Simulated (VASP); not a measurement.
**Br: single point with LDA**

The system is Br.

```
Br
1.0
     0.00000    2.91399    2.91399
     2.91399    0.00000    2.91399
     2.91399    2.91399    0.00000
Br
2
Cartesian
  -0.7285 -0.7285 -0.7285
  0.7285 0.7285 0.7285
```

```yaml
Program: VASP 6.6.1
Task: single point
Functional: LDA
Potentials_or_basis: VASP PAW LDA potentials, release 64 (Br)
Cutoff: 500 eV
k_mesh: 11 × 11 × 11
Occupations: fermi-dirac, width 0.08 eV
Spin: no spin polarisation
```

The pressure is 25.1 GPa and the band gap on the k mesh is zero (bands 7 and 8 overlap by 3.33 eV).

Levels at points of the mesh, in eV from the Fermi level:
| k point | band 5 | band 6 | band 7 | band 8 | band 9 | band 10 |
| --- | --- | --- | --- | --- | --- | --- |
| (0.00, 0.00, 0.00) | -5.49 | -2.30 | -2.30 | -2.30 | 3.88 | 7.49 |

Wall time 21 s on 1 thread of Intel Xeon 8481C (shared host), peak memory 0.16 GiB.

Caveat: the cell stands under pressure.
